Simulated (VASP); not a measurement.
Wanted: the native input for a VASP 6.6.1 run.

* Task: single point
* Functional: PBEsol
* Dispersion: D3(BJ)
* Potentials or basis: VASP PAW PBE potentials, release 64 (B, N)
* Cutoff: 600 eV
* k mesh: 12 × 12 × 4
* Occupations: gaussian, width 0.01 eV
* Spin: no spin polarisation
* Dipole correction: no
* Further INCAR settings: ALGO = Normal; EDIFF = 1e-06; NBANDS = 16

The structure of BN lies in POSCAR:

```
BN
1.0
    2.4965108484      0.0000000000      0.0000000000
   -1.2482554242      2.1620418155      0.0000000000
    0.0000000000      0.0000000000      6.1208348660
B N
2 2
Direct
    0.3333333333      0.6666666667      0.0000000000
    0.6666666667      0.3333333333      0.5000000000
    0.6666666667      0.3333333333      0.0000000000
    0.3333333333      0.6666666667      0.5000000000
```

One way to write it, as run:

INCAR

```
SYSTEM = BN
PREC = Accurate
ENCUT = 600
EDIFF = 1E-6
ISMEAR = 0
SIGMA = 0.01
LREAL = .False.
LASPH = .True.
NELM = 120
ALGO = Normal
ISIF = 2
LWAVE = .False.
LCHARG = .False.
GGA = PS
IVDW = 12
NBANDS = 16
GGA_COMPAT = .False.
```

KPOINTS

```
Automatic mesh
0
Gamma
  12 12 4
  0 0 0
```

Potentials or basis: VASP PAW PBE potentials, release 64 (B, N).

Run with:

```console
$ cat potpaw_PBE.64/B/POTCAR potpaw_PBE.64/N/POTCAR > POTCAR
$ mpirun -np 1 vasp_std > vasp.out
```

It gave:

```json
{
  "Pressure": "2.1 GPa",
  "Band gap on the k mesh": "4.01 eV (least direct gap 4.33 eV)",
  "Dispersion energy per atom": "-0.110 eV"
}
```

Caveat: the PAW data sets were made with another functional, which shifts forces and pressure a little.

Run time: 28 s on 1 thread of Intel(R) Xeon(R) Processor (Emerald Rapids), with other jobs on the host, peak memory 0.18 GiB.
